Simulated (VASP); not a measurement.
Here is a VASP 6.6.1 calculation.

INCAR

```
ALGO = Fast
EDIFF = 1E-7
ENCUT = 520
GGA = PE
ISIF = 2
ISMEAR = 0
LASPH = True
LCHARG = False
LREAL = False
LWAVE = False
NBANDS = 22
NELM = 80
PREC = Accurate
SIGMA = 0.15
```

File KPOINTS:

```
k-points
0
Gamma
  18 18 10
```

POSCAR

```
Rh
1.0
    2.7521000000      0.0000000000      0.0000000000
   -1.3760500000      2.3833885137      0.0000000000
    0.0000000000      0.0000000000      4.5254000000
Rh
2
Direct
    0.6666666667      0.3333333333      0.7500000000
    0.3333333333      0.6666666667      0.2500000000
```

Potentials or basis: VASP PAW PBE potentials, release 64 (Rh_pv).

Command:

```bash
$ cat potpaw_PBE.64/Rh_pv/POTCAR > POTCAR
$ mpirun -np 1 vasp_std > vasp.out
```

(1) Predict the pressure.

(2) Estimate the band gap on the k mesh.

Results:

(1) -11.3 GPa.

(2) zero (bands 15 and 16 overlap by 2.17 eV).

Caveat: the cell stands under tension.

Time and hardware: the PBE single point behind this (2 atoms in its input) took 57 s (wall time) on one MPI rank of Intel Xeon 6975P-C (Granite Rapids). The host was shared, so the time is rough.
